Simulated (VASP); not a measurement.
# Y2F3 (R-3m) in VASP: single point with PBE

Aim: the single point of Y2F3 with PBE.

Program: VASP 6.6.1. These are calculated values, not measurements. Logs are shortened: lines on timing, memory, paths and dates and some standing lists are left out, and cuts for length are marked.

### 1 The cell of the first run

Symmetry: R-3m, No. 166, trigonal system. The conventional cell has a = 4.893 Å, b = 4.893 Å, c = 11.849 Å, α = 90.00°, β = 90.00°, γ = 120.00°. Within 3.2 Å of Y (site symmetry -3m) lie 6 F at 2.45 Å. Y (site symmetry -3m) has 6 F at 2.43 Å within 3.2 Å. F (site symmetry 2/m) has 4 Y at 2.43 to 2.45 Å and 4 F at 2.45 Å within 3.2 Å.

The cell was generated, and may not be a known phase.

### 2 Single point, PBE

The input, INCAR:

```
SYSTEM = Y2F3
  ALGO = Normal
  EDIFF = 1E-6
  ENCUT = 600
  GGA = PE
  GGA_COMPAT = .FALSE.
  ISIF = 2
  ISMEAR = 0
  LASPH = .TRUE.
  LCHARG = .TRUE.
  LELF = .TRUE.
  LREAL = .FALSE.
  LVHAR = .TRUE.
  LWAVE = .FALSE.
  NBANDS = 30
  NELM = 120
  PREC = Accurate
  SIGMA = 0.2
```

The input, KPOINTS:

```
k-points
0
G
  4 4 4
  0 0 0
```

The input, POSCAR:

```
Y2F3
1.0
    2.4466596460      1.4125796039      3.9496018899
   -2.4466596460      1.4125796039      3.9496018899
    0.0000000000     -2.8251592118      3.9496018885
Y F
2 3
Direct
    0.0000000000      0.0000000000      0.0000000000
    0.5000000000      0.5000000000      0.5000000000
    0.5000000000      0.5000000000      0.0000000000
    0.0000000000      0.5000000000      0.5000000000
    0.5000000000      0.0000000000      0.5000000000
```

Potentials or basis: VASP PAW PBE potentials, release 64 (Y_sv, F).

Started as:

```console
> cat potpaw_PBE.64/Y_sv/POTCAR potpaw_PBE.64/F/POTCAR > POTCAR
> mpirun -np 1 vasp_std > vasp.out
```

OUTCAR:

```text
SYSTEM = Y2F3
   EDIFF = 1E-6
   ENCUT = 600
   GGA = PE
   ISIF = 2
   ISMEAR = 0
   LASPH = .TRUE.
   LREAL = .FALSE.
   NELM = 120
   PREC = Accurate

 ion  position               nearest neighbor table
   1  0.000  0.000  0.000-   4 2.45   5 2.45   4 2.45   5 2.45   3 2.45   3 2.45   2 3.45   2 3.45
                             2 3.45   2 3.45   2 3.45   2 3.45
   2  0.500  0.500  0.500-   4 2.43   5 2.43   5 2.43   4 2.43   3 2.43   3 2.43   1 3.45   1 3.45
                             1 3.45   1 3.45   1 3.45   1 3.45
   3  0.500  0.500  0.000-   2 2.43   2 2.43   1 2.45   1 2.45
   4  0.000  0.500  0.500-   2 2.43   2 2.43   1 2.45   1 2.45
   5  0.500  0.000  0.500-   2 2.43   2 2.43   1 2.45   1 2.45

  LATTYP: Found a trigonal (rhomboedric) cell.
 ALAT       =     4.8560147909
 COS(alpha) =     0.4922883699

  Lattice vectors:

 A1 = (   2.4466596460,   1.4125796039,   3.9496018899)
 A2 = (  -2.4466596460,   1.4125796039,   3.9496018899)
 A3 = (   0.0000000000,  -2.8251592118,   3.9496018885)

Analysis of symmetry for initial positions (statically):
=====================================================================
 Subroutine PRICEL returns:
 Original cell was already a primitive cell.

 Routine SETGRP: Setting up the symmetry group for a
 trigonal (rhombohedral) supercell.

 Subroutine GETGRP returns: Found 12 space group operations
 (whereof 12 operations were pure point group operations)
 out of a pool of 12 trial point group operations.

The static configuration has the point symmetry D_3d.

Analysis of symmetry for dynamics (positions and initial velocities):
=====================================================================
 Subroutine PRICEL returns:
 Original cell was already a primitive cell.

 Routine SETGRP: Setting up the symmetry group for a
 trigonal (rhombohedral) supercell.

 Subroutine GETGRP returns: Found 12 space group operations
 (whereof 12 operations were pure point group operations)
 out of a pool of 12 trial point group operations.

The dynamic configuration has the point symmetry D_3d.

 Subroutine INISYM returns: Found 12 space group operations
 (whereof 12 operations are pure point group operations),
 and found     1 'primitive' translations

----------------------------------------------------------------------------------------

[... 85 lines left out ...]
   NELM   =    120;   NELMIN=  2; NELMDL= -5     # of ELM steps
   EDIFF  = 0.1E-05   stopping-criterion for ELM
   LREAL  =      F    real-space projection
   EDIFFG = 0.1E-04   stopping-criterion for IOM
   NSW    =      0    number of steps for IOM
   IBRION =     -1    ionic relax: 0-MD 1-quasi-New 2-CG
   NFREE  =      0    steps in history (QN), initial steepest desc. (CG)
   ISIF   =      2    stress and relaxation
   ISYM   =      2    0-nonsym 1-usesym 2-fastsym
   POTIM  = 0.5000    time-step for ionic-motion
   TEBEG  =    0.0;   TEEND  =   0.0 temperature during run
   PSTRESS=    0.0 pullay stress
   NELECT =      43.0000    total number of electrons
   NUPDOWN=      -1.0000    fix difference up-down
   EMIN   =  10.00;   EMAX   =-10.00  energy-range for DOS
   EFERMI =   0.00;   METHOD = LEGACY
   ISMEAR =     0;   SIGMA  =   0.20  broadening in eV -4-tet -1-fermi 0-gaus
   EFERMI_NEDOS =   21; number of points for ismear=-14 and -15
   IALGO  =     38    algorithm
   IMIX   =      4    mixing-type and parameters
     AMIX     =   0.40;   BMIX     =  1.00
     AMIX_MAG =   1.60;   BMIX_MAG =  1.00
  volume/ion in A,a.u.               =      16.38       110.54
  Fermi-wavevector in a.u.,A,eV,Ry     =   1.320689  2.495741 23.731554  1.744220
  Thomas-Fermi vector in A             =   2.450497
   LORBIT       =      0    0 simple, 1 ext, 2 COOP (PROOUT), +10 PAW based schemes
   GGA     = PE    functional components
   LHFCALC =     F    Hartree Fock is set to
   AEXX    =    0.0000 exact exchange contribution
   IVDW    =     0    specifies the selected vdW correction
   LEPSILON=     F    determine dielectric tensor
   LRPA    =     F    only Hartree local field effects (RPA)
 non-spin polarized calculation
 Gauss-broadening in eV      SIGMA  =   0.20
  energy-cutoff  :      600.00
  volume of cell :       81.90
 maximum number of plane-waves:      2756
 NGX is ok and might be reduce to    40

 number of electron      43.0000004 magnetization

 Free energy of the ion-electron system (eV)
  ---------------------------------------------------
  ext. energy  EPLUGINS =         0.00000000
  ---------------------------------------------------
  free energy    TOTEN  =       -32.11202399 eV

  energy without entropy =      -32.07592168  energy(sigma->0) =      -32.09397284

 E-fermi :   4.3311     XC(G=0): -10.0723

 val. band max:        4.0739425859   @ k =  -0.2500   0.5000   0.2500
 cond. band min:       4.3357122387   @ k =   0.2500   0.2500   0.0000
 fundamental gap:      0.2617696528
 Fermi energy:         4.3311393784

 k-point     1 :       0.0000    0.0000    0.0000
  band No.  band energies     occupation
      1     -39.4483      2.00000
      2     -39.3113      2.00000
      3     -21.6076      2.00000
      4     -20.7512      2.00000
      5     -20.7512      2.00000
      6     -19.6343      2.00000
[... 418 lines left out ...]
     29       8.2799      0.00000
     30       8.9834      0.00000

------------------------ aborting loop because EDIFF is reached ----------------------------------------

  FORCE on cell =-STRESS in cart. coord.  units (eV):
  Direction    XX          YY          ZZ          XY          YZ          ZX
  --------------------------------------------------------------------------------------
  -------------------------------------------------------------------------------------
  Total        0.1543805      0.1543805     -0.1170713      0.0000000      0.0000000      0.0000000
  in kB        3.0200342      3.0200342     -2.2901813      0.0000000      0.0000000      0.0000000
  external PRESSURE =       1.2499623 kB  Pullay stress =       0.0000000 kB

 VOLUME and BASIS-vectors are now :
 -----------------------------------------------------------------------------
  energy-cutoff  :      600.00
  volume of cell :       81.90
      direct lattice vectors                 reciprocal lattice vectors
     2.446659646  1.412579604  3.949601890     0.204360259  0.117987451  0.084396692
    -2.446659646  1.412579604  3.949601890    -0.204360259  0.117987451  0.084396692
     0.000000000 -2.825159212  3.949601889     0.000000000 -0.235974902  0.084396692

 POSITION                                       TOTAL-FORCE (eV/Angst)
 -----------------------------------------------------------------------------------
      0.00000      0.00000      0.00000         0.000000     -0.000000      0.000000
      0.00000     -0.00000      5.92440         0.000000      0.000000     -0.000000
      0.00000      1.41258      3.94960         0.000000      0.000000     -0.000000
     -1.22333     -0.70629      3.94960        -0.000000     -0.000000     -0.000000
      1.22333     -0.70629      3.94960         0.000000      0.000000      0.000000
 -----------------------------------------------------------------------------------
    total drift:                               -0.000000      0.000000     -0.000000

  FREE ENERGIE OF THE ION-ELECTRON SYSTEM (eV)
  ---------------------------------------------------
  free  energy   TOTEN  =       -32.1120239896 eV

  energy  without entropy=      -32.0759216845  energy(sigma->0) =      -32.09397284
```

stdout:

```text
POSCAR found type information on POSCAR Y F
 POSCAR found :  2 types and       5 ions
 scaLAPACK will be used
 LDA part: xc-table for (Slater+PW92), standard interpolation
 POSCAR, INCAR and KPOINTS ok, starting setup
 FFT: planning ... GRIDC
 FFT: planning ... GRID_SOFT
 FFT: planning ... GRID
 WAVECAR not read
 entering main loop
```

Run time: 53 s. Hardware: 1 thread of Intel Xeon (Emerald Rapids), shared host; peak memory 0.27 GiB.

What came out:

```
Free energy            : -32.1120 eV
Pressure               : 0.1 GPa
Band gap on the k mesh : zero (an odd number of electrons rules out a gap without spin polarisation)
```

Stress tensor (GPa, compression positive):
```
 0.30  0.00  0.00
 0.00  0.30  0.00
 0.00  0.00 -0.23
```

Caveat: the k points lie up to 0.39 Å⁻¹ apart, too coarse for converged energies and pressures of a metal; an odd number of electrons without spin polarisation forces a metal; a magnetic or distorted state may lie lower.

The gap in the log of VASP goes by the Fermi energy; the results here count the filled bands.